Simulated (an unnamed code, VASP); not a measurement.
One calculation of La, two programs

```
La
1.0
     3.76220    0.00000    0.00000
    -1.88110    3.25816    0.00000
     0.00000    0.00000   12.10647
La
4
Direct
  0.00000 0.00000 0.00000
  0.00000 0.00000 0.50000
  0.33333 0.66667 0.25000
  0.66667 0.33333 0.75000
```

Alike in both runs: functional PBE; k mesh 12 × 12 × 4; occupations gaussian, width 0.1 eV; no spin polarisation.

The unnamed code relaxed the structure, and its values are those at the end. VASP's run is a single point on that final structure, the one shown.

|  | VASP | unnamed code |
| --- | --- | --- |
| version | VASP 6.6.1 | unnamed code |
| potentials or method | VASP PAW PBE potentials, release 64 (La) | scalar-relativistic, plane waves, PAW |
| plane-wave cutoff (eV) | 520 | 420 |
| valence electrons in the cell | 44 | 44 |

The unnamed code gave:

| Item | Value |
| --- | --- |
| gap on the k mesh at the Fermi level (eV) | none |
| pressure (GPa) | 0.0 |

Question: Estimate VASP's values.

Answer: gap on the k mesh at the Fermi level (eV): none; pressure (GPa): 0.1.

A gap of «none» marks a metal or a gap that the smearing closes.

Spin-orbit coupling is off throughout.

Cost of the runs:

|  | unnamed code | VASP |
| --- | --- | --- |
| wall time | 9.6 s | not given |
| run on | 8 threads | 1 core |
| processor | Intel Xeon Platinum 8559C (Emerald Rapids) | Intel Xeon 8259CL |
| launch command | `dft run input.yaml --threads 8 --pin off --max-ram 22528MiB --backend cpu --events-out ev --progress --plain --runs-dir out` | `mpirun -np 1 vasp_std > vasp.out` |

Each run was timed once on a shared host, so it is rough. The unnamed code's time covers its whole relaxation, of 4 steps. The unnamed code was a development build.
